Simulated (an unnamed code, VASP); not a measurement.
## Two plane-wave programs on HfTi2Si2

File INCAR:

```
SYSTEM = HfTi2Si2
PREC = Accurate ; ENCUT = 600
EDIFF = 1E-6 ; ISMEAR = 0
SIGMA = 0.1 ; LREAL = .False.
LASPH = .True. ; NELM = 80
ALGO = Normal ; ISIF = 3
LWAVE = .False. ; LCHARG = .False.
GGA = PE ; IBRION = 2
NSW = 90 ; EDIFFG = -0.04
```

The input KPOINTS:

```
Automatic mesh
0
Gamma
  6 6 4
  0 0 0
```

File POSCAR:

```
HfTi2Si2
1.0
    3.6307641200      0.0000000000      0.0000000000
   -1.8153820600      3.1443339600      0.0000000000
    0.0000000000      0.0000000000      6.0262738400
Hf Ti Si
1 2 2
Direct
    0.0000000000      0.0000000000      0.0000000000
    0.6666666700      0.3333333300      0.3910000000
    0.3333333300      0.6666666700      0.6090000000
    0.3333333300      0.6666666700      0.2490000000
    0.6666666700      0.3333333300      0.7510000000
```

Input for the unnamed code:

```yaml
crystal:
  lattice:
    - [3.63076412, 0.0, 0.0]
    - [-1.81538206, 3.14433396, 0.0]
    - [0.0, 0.0, 6.02627384]
  atoms:
    - { symbol: Hf, position: [0.0, 0.0, 0.0] }
    - { symbol: Ti, position: [0.66666667, 0.33333333, 0.391] }
    - { symbol: Ti, position: [0.33333333, 0.66666667, 0.609] }
    - { symbol: Si, position: [0.33333333, 0.66666667, 0.249] }
    - { symbol: Si, position: [0.66666667, 0.33333333, 0.751] }
basis:
  ecutwfc: 420
kpoints:
  mp_grid: { grid: [6, 6, 4] }
hamiltonian:
  xc: pbe
scf:
  occupations: { method: gaussian, width: 0.1 }
  lower_state_search: "off"
output:
  forces: true
  stress: true
  eigenvalues: true
relax:
  adjacent_minimum: "off"
  f_tol: 0.04
  max_steps: 70
  cell: { stress_tol: 0.4 }
```

Change from the starting cell: species swapped into the Li2MnO2 type (P-3m1, No. 164).

Alike in both runs: task relaxation of cell and atoms; functional PBE; k mesh 6 × 6 × 4; occupations gaussian, width 0.1 eV; no spin polarisation.

|  | VASP | unnamed code |
| --- | --- | --- |
| version | VASP 6.6.1 | unnamed code |
| potentials or method | VASP PAW PBE potentials, release 64 (Hf_pv, Ti_sv, Si), cutoff 600 eV | scalar-relativistic, plane waves, PAW |
| valence electrons in the cell | 42 | 58 |

|  | VASP | unnamed code | unnamed code less VASP |
| --- | --- | --- | --- |
| gap on the k mesh at the Fermi level, each at its own relaxed structure (eV) | none | none | - |
| relaxed volume (Å³/atom) | 18.27 | 18.34 | +0.068 |
| relaxed length of the cell vector where the two differ most in proportion (Å) | 6.878 | 6.904 | +0.0259 |

A gap of «none» marks a metal or a gap that the smearing closes. VASP's potentials hold 42 valence electrons a cell and the unnamed code's 58, so a difference there can come from the potentials and not from the codes.

Spin-orbit coupling is off throughout. Noted on VASP's run: the volume moved by over 15 %.

Run times:

- unnamed code: 41 s of wall time on 1 thread of an Arm Neoverse V2, started by `dft run input.yaml --threads 1 --pin off --max-ram 2560MiB --backend cpu --events-out ev --progress --plain --runs-dir out`.

Each time is that of a single run on a shared host, so it is rough. The unnamed code's time covers its whole relaxation, of 9 steps. The unnamed code was a development build. These times show the scale of the cost.
